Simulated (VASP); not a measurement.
# Al2P3 (P4/mbm) in VASP: a series of runs, part 2 of 2

VASP 6.6.1. The steps go on from the part before.

## Step 3: Single point, PBE

This run uses another cell than the first one, of 15.40 Å³/atom.

INCAR reads:

```
SYSTEM = Al2P3
ALGO     = Normal         ! electronic algorithm
EDIFF    = 1E-6           ! SCF threshold, eV
ENCUT    = 520            ! plane-wave cutoff, eV
GGA      = PE             ! functional
ISIF     = 2              ! what is computed and relaxed
ISMEAR   = 0              ! smearing method
LASPH    = .TRUE.         ! aspherical terms in the spheres
LCHARG   = .FALSE.        ! write CHGCAR
LREAL    = .FALSE.        ! projectors in reciprocal space
LWAVE    = .FALSE.        ! write WAVECAR
NBANDS   = 32             ! bands
NELM     = 80             ! most SCF steps
PREC     = Accurate       ! precision mode
SIGMA    = 0.1            ! smearing width, eV
```

KPOINTS reads:

```
k-points
0
G
  6 6 12
  0 0 0
```

POSCAR reads:

```
Al2P3
1.0
    7.1624703709      0.0000000000      0.0000000000
    0.0000000000      7.1624703709      0.0000000000
    0.0000000000      0.0000000000      3.0016515388
Al P
4 6
Direct
    0.3472926125      0.8472926125      0.0000000000
    0.1527073875      0.3472926125      0.0000000000
    0.6527073875      0.1527073875      0.0000000000
    0.8472926125      0.6527073875      0.0000000000
    0.0000000000      0.0000000000      0.0000000000
    0.5000000000      0.5000000000      0.0000000000
    0.1453117506      0.6453117506      0.5000000000
    0.3546882494      0.1453117506      0.5000000000
    0.8546882494      0.3546882494      0.5000000000
    0.6453117506      0.8546882494      0.5000000000
```

Potentials or basis: VASP PAW PBE potentials, release 64 (Al, P).

Launch:

```
$ cat potpaw_PBE.64/Al/POTCAR potpaw_PBE.64/P/POTCAR > POTCAR
$ mpirun -np 1 vasp_std > vasp.out
```

OUTCAR:

```text
SYSTEM = Al2P3
   EDIFF = 1E-6
   ENCUT = 520
   GGA = PE
   ISIF = 2
   ISMEAR = 0
   LASPH = .TRUE.
   LREAL = .FALSE.
   NELM = 80
   PREC = Accurate

 ion  position               nearest neighbor table
   1  0.347  0.847  0.000-   7 2.54   7 2.54  10 2.61   8 2.61   8 2.61  10 2.61   5 2.72   6 2.72
                             3 3.09
   2  0.153  0.347  0.000-   8 2.54   8 2.54   9 2.61   7 2.61   7 2.61   9 2.61   5 2.72   6 2.72
                             4 3.09
   3  0.653  0.153  0.000-   9 2.54   9 2.54  10 2.61   8 2.61   8 2.61  10 2.61   5 2.72   6 2.72
                             1 3.09
   4  0.847  0.653  0.000-  10 2.54  10 2.54   7 2.61   7 2.61   9 2.61   9 2.61   5 2.72   6 2.72
                             2 3.09
   5  0.000  0.000  0.000-   1 2.72   2 2.72   3 2.72   4 2.72
   6  0.500  0.500  0.000-   1 2.72   2 2.72   3 2.72   4 2.72
   7  0.145  0.645  0.500-   1 2.54   1 2.54   4 2.61   2 2.61   2 2.61   4 2.61   9 2.94
   8  0.355  0.145  0.500-   2 2.54   2 2.54   3 2.61   1 2.61   1 2.61   3 2.61  10 2.94
   9  0.855  0.355  0.500-   3 2.54   3 2.54   4 2.61   2 2.61   2 2.61   4 2.61   7 2.94
  10  0.645  0.855  0.500-   4 2.54   4 2.54   1 2.61   1 2.61   3 2.61   3 2.61   8 2.94

  LATTYP: Found a simple tetragonal cell.
 ALAT       =     7.1624703709
 C/A-ratio  =     0.4190804825

  Lattice vectors:

 A1 = (   7.1624703709,   0.0000000000,   0.0000000000)
 A2 = (   0.0000000000,   7.1624703709,   0.0000000000)
 A3 = (   0.0000000000,   0.0000000000,   3.0016515388)

Analysis of symmetry for initial positions (statically):
=====================================================================
 Subroutine PRICEL returns:
 Original cell was already a primitive cell.

 Routine SETGRP: Setting up the symmetry group for a
 simple tetragonal supercell.

 Subroutine GETGRP returns: Found 16 space group operations
 (whereof  8 operations were pure point group operations)
 out of a pool of 16 trial point group operations.

The static configuration has the point symmetry C_4h.
 The point group associated with its full space group is D_4h.

Analysis of symmetry for dynamics (positions and initial velocities):
=====================================================================
 Subroutine PRICEL returns:
 Original cell was already a primitive cell.

 Routine SETGRP: Setting up the symmetry group for a
 simple tetragonal supercell.

 Subroutine GETGRP returns: Found 16 space group operations
 (whereof  8 operations were pure point group operations)
 out of a pool of 16 trial point group operations.

The dynamic configuration has the point symmetry C_4h.
 The point group associated with its full space group is D_4h.

 Subroutine INISYM returns: Found 16 space group operations
 (whereof  8 operations are pure point group operations),
 and found     1 'primitive' translations

----------------------------------------------------------------------------------------

                                     Primitive cell

  volume of cell :     153.9877

  direct lattice vectors                    reciprocal lattice vectors
     7.162470371  0.000000000  0.000000000     0.139616633  0.000000000  0.000000000
     0.000000000  7.162470371  0.000000000     0.000000000  0.139616633  0.000000000
     0.000000000  0.000000000  3.001651539     0.000000000  0.000000000  0.333149930
[... 59 lines left out ...]
  0.333333  0.000000  0.000000      4.000000
  0.500000  0.000000  0.000000      2.000000
  0.166667  0.166667  0.000000      4.000000
  0.333333  0.166667  0.000000      8.000000
[... 16 lines left out ...]
  0.333333  0.000000  0.166667      8.000000
  0.500000  0.000000  0.166667      4.000000
 [... further k-points ...]
   k-points           NKPTS =     70   k-points in BZ     NKDIM =     70   number of bands    NBANDS=     32
   number of dos      NEDOS =    301   number of ions     NIONS =     10
   total plane-waves  NPLWV =  69984
   dimension x,y,z NGX =    54 NGY =   54 NGZ =   24
   dimension x,y,z NGXF=   108 NGYF=  108 NGZF=   48
   ions per type =               4   6
   NGX,Y,Z   is equivalent  to a cutoff of  12.53, 12.53, 13.29 a.u.
   NGXF,Y,Z  is equivalent  to a cutoff of  25.07, 25.07, 26.58 a.u.
 SYSTEM =  Al2P3
   PREC   = accura    normal or accurate (medium, high low for compatibility)
   ISTART =      0    job   : 0-new  1-cont  2-samecut
   ICHARG =      2    charge: 1-file 2-atom 10-const
   ISPIN  =      1    spin polarized calculation?
   LNONCOLLINEAR =      F non collinear calculations
   LSORBIT =      F    spin-orbit coupling
   LASPH  =      T    aspherical Exc in radial PAW
   ENCUT  =  520.0 eV  38.22 Ry    6.18 a.u.  13.32 13.32  5.58*2*pi/ulx,y,z
   NELM   =     80;   NELMIN=  2; NELMDL= -5     # of ELM steps
   EDIFF  = 0.1E-05   stopping-criterion for ELM
   LREAL  =      F    real-space projection
[... 7 lines left out ...]
   TEBEG  =    0.0;   TEEND  =   0.0 temperature during run
   PSTRESS=    0.0 pullay stress
   NELECT =      42.0000    total number of electrons
   NUPDOWN=      -1.0000    fix difference up-down
   EMIN   =  10.00;   EMAX   =-10.00  energy-range for DOS
   EFERMI =   0.00;   METHOD = LEGACY
   ISMEAR =     0;   SIGMA  =   0.10  broadening in eV -4-tet -1-fermi 0-gaus
   EFERMI_NEDOS =   21; number of points for ismear=-14 and -15
   IALGO  =     38    algorithm
   IMIX   =      4    mixing-type and parameters
     AMIX     =   0.40;   BMIX     =  1.00
     AMIX_MAG =   1.60;   BMIX_MAG =  1.00
  volume/ion in A,a.u.               =      15.40       103.92
  Fermi-wavevector in a.u.,A,eV,Ry     =   1.061686  2.006295 15.336166  1.127176
  Thomas-Fermi vector in A             =   2.197110
   LORBIT       =      0    0 simple, 1 ext, 2 COOP (PROOUT), +10 PAW based schemes
   GGA     = PE    functional components
   LHFCALC =     F    Hartree Fock is set to
   AEXX    =    0.0000 exact exchange contribution
   IVDW    =     0    specifies the selected vdW correction
   LEPSILON=     F    determine dielectric tensor
   LRPA    =     F    only Hartree local field effects (RPA)
 non-spin polarized calculation
 Gauss-broadening in eV      SIGMA  =   0.10
  energy-cutoff  :      520.00
  volume of cell :      153.99
 maximum number of plane-waves:      4195
 NGX is ok and might be reduce to    54

 number of electron      41.9999997 magnetization

 Free energy of the ion-electron system (eV)
  ---------------------------------------------------
  ext. energy  EPLUGINS =         0.00000000
  ---------------------------------------------------
  free energy    TOTEN  =       -45.42898808 eV

  energy without entropy =      -45.40984766  energy(sigma->0) =      -45.41941787

 E-fermi :   8.5035     XC(G=0): -10.8435

 val. band max:        8.4977833031   @ k =   0.1667   0.0000   0.1667
 cond. band min:       8.5046622565   @ k =   0.1667   0.0000   0.3333
 fundamental gap:      0.0068789533
 Fermi energy:         8.5034542635

 k-point     1 :       0.0000    0.0000    0.0000
  band No.  band energies     occupation
      1      -5.7414      2.00000
      2      -3.9376      2.00000
      3      -3.2799      2.00000
      4      -3.2799      2.00000
      5      -2.8879      2.00000
      6      -1.3511      2.00000
[... 829 lines left out ...]
     31      14.2871      0.00000
     32      14.2871      0.00000

 [... further k-points ...]

------------------------ aborting loop because EDIFF is reached ----------------------------------------

  FORCE on cell =-STRESS in cart. coord.  units (eV):
  Direction    XX          YY          ZZ          XY          YZ          ZX
  --------------------------------------------------------------------------------------
  -------------------------------------------------------------------------------------
  Total       -0.1029587     -0.1029587     -0.0742175      0.0000000     -0.0000000      0.0000000
  in kB       -1.0712425     -1.0712425     -0.7722016      0.0000000     -0.0000000      0.0000000
  external PRESSURE =      -0.9715622 kB  Pullay stress =       0.0000000 kB

 VOLUME and BASIS-vectors are now :
 -----------------------------------------------------------------------------
  energy-cutoff  :      520.00
  volume of cell :      153.99
      direct lattice vectors                 reciprocal lattice vectors
     7.162470371  0.000000000  0.000000000     0.139616633  0.000000000  0.000000000
     0.000000000  7.162470371  0.000000000     0.000000000  0.139616633  0.000000000
     0.000000000  0.000000000  3.001651539     0.000000000  0.000000000  0.333149930

 POSITION                                       TOTAL-FORCE (eV/Angst)
 -----------------------------------------------------------------------------------
      2.48747      6.06871      0.00000         0.001026      0.001026     -0.000000
      1.09376      2.48747      0.00000        -0.001026      0.001026      0.000000
      4.67500      1.09376      0.00000        -0.001026     -0.001026     -0.000000
      6.06871      4.67500      0.00000         0.001026     -0.001026     -0.000000
      0.00000      0.00000      0.00000         0.000000      0.000000     -0.000000
      3.58124      3.58124      0.00000         0.000000      0.000000     -0.000000
      1.04079      4.62203      1.50083        -0.002532     -0.002532     -0.000000
      2.54044      1.04079      1.50083         0.002532     -0.002532     -0.000000
      6.12168      2.54044      1.50083         0.002532      0.002532      0.000000
      4.62203      6.12168      1.50083        -0.002532      0.002532      0.000000
 -----------------------------------------------------------------------------------
    total drift:                               -0.000000      0.000000      0.000000

  FREE ENERGIE OF THE ION-ELECTRON SYSTEM (eV)
  ---------------------------------------------------
  free  energy   TOTEN  =       -45.4289880822 eV

  energy  without entropy=      -45.4098476620  energy(sigma->0) =      -45.41941787
```

Run time: 15 min. Hardware: 1 thread of AMD EPYC 7R13, shared host; peak memory 0.38 GiB.

Results:

| Property | Result |
| --- | --- |
| Free energy | -45.4290 eV |
| Pressure | -0.1 GPa |
| Largest force | 0.004 eV/Å |
| Band gap on the k mesh | zero (bands 21 and 22 overlap by 3.64 eV) |

Forces on the atoms (eV/Å):
```
Al   0.001  0.001  0.000
Al  -0.001  0.001  0.000
Al  -0.001 -0.001  0.000
Al   0.001 -0.001  0.000
P    0.000  0.000  0.000
P    0.000  0.000  0.000
P   -0.003 -0.003  0.000
P    0.003 -0.003  0.000
P    0.003  0.003  0.000
P   -0.003  0.003  0.000
```

Levels at points of the mesh, in eV from the Fermi level:
```csv
k point,band 17,band 18,band 19,band 20,band 21,band 22,band 23,band 24,band 25,band 26
"(0.00, 0.00, 0.00)",-0.32,-0.32,0.05,1.13,1.23,1.37,1.80,1.80,2.09,2.58
"(0.50, 0.00, 0.00)",0.51,0.51,0.94,0.94,1.75,1.75,2.64,2.64,3.22,3.22
"(0.50, 0.50, 0.00)",0.77,0.77,1.22,1.22,1.85,1.85,3.20,3.20,3.20,3.20
"(0.00, 0.00, 0.50)",-3.48,-2.61,-1.35,-0.22,0.01,0.01,0.21,0.21,1.01,1.20
"(0.50, 0.00, 0.50)",-2.05,-2.05,-1.60,-1.60,-1.34,-1.34,-0.05,-0.05,0.11,0.11
"(0.50, 0.50, 0.50)",-2.26,-2.26,-2.14,-2.14,-1.79,-1.79,-0.73,-0.73,0.07,0.07
```

The gap in the log of VASP goes by the Fermi energy; the results here count the filled bands.